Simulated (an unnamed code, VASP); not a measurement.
Mg3Si2N: VASP beside the unnamed code

```
CELL_PARAMETERS angstrom
3.01461 0.00000 0.00000
0.00000 3.01461 0.00000
0.00000 0.00000 10.75960
ATOMIC_POSITIONS crystal
Mg 0.50000 0.50000 0.00000
Mg 0.00000 0.50000 0.38801
Mg 0.50000 0.00000 0.61199
Si 0.00000 0.50000 0.78669
Si 0.50000 0.00000 0.21331
N 0.00000 0.00000 0.00000
```

Change from the starting cell: species swapped into the Hf2CuSb3 type (P-4m2, No. 115).

Alike in both runs: functional PBE; k mesh 12 × 12 × 4; occupations gaussian, width 0.1 eV; no spin polarisation.

The unnamed code relaxed the structure, and its values are those at the end. VASP's run is a single point on that final structure, the one shown.

|  | VASP | unnamed code |
| --- | --- | --- |
| version | VASP 6.6.1 | unnamed code |
| potentials or method | VASP PAW PBE potentials, release 64 (Mg, Si, N) | scalar-relativistic, plane waves, PAW |
| plane-wave cutoff (eV) | 520 | 420 |
| valence electrons in the cell | 19 | 43 |

VASP gave:

* gap on the k mesh at the Fermi level (eV): none
* pressure (GPa): -0.2

Estimate the unnamed code's values.

gap on the k mesh at the Fermi level (eV): none; pressure (GPa): 0.0.

A gap of «none» marks a metal or a gap that the smearing closes. VASP's potentials hold 19 valence electrons a cell and the unnamed code's 43, so a difference there can come from the potentials and not from the codes.

Time and hardware:

|  | VASP | unnamed code |
| --- | --- | --- |
| wall time | not given | 174 s |
| run on | 1 core | 1 thread |
| processor | Intel Xeon Platinum 8375C (Ice Lake) | Intel Xeon at 2.5 GHz (Skylake/Cascade Lake) |
| launch command | `mpirun -np 1 vasp_std > vasp.out` | `dft run input.yaml --threads 1 --pin off --max-ram 2560MiB --backend cpu --events-out ev --progress --plain --runs-dir out` |

Each run was timed once on a host shared with other jobs, which can slow it. The unnamed code's time covers its whole relaxation, of 5 steps. The unnamed code was a development build. These times show the scale of the cost.
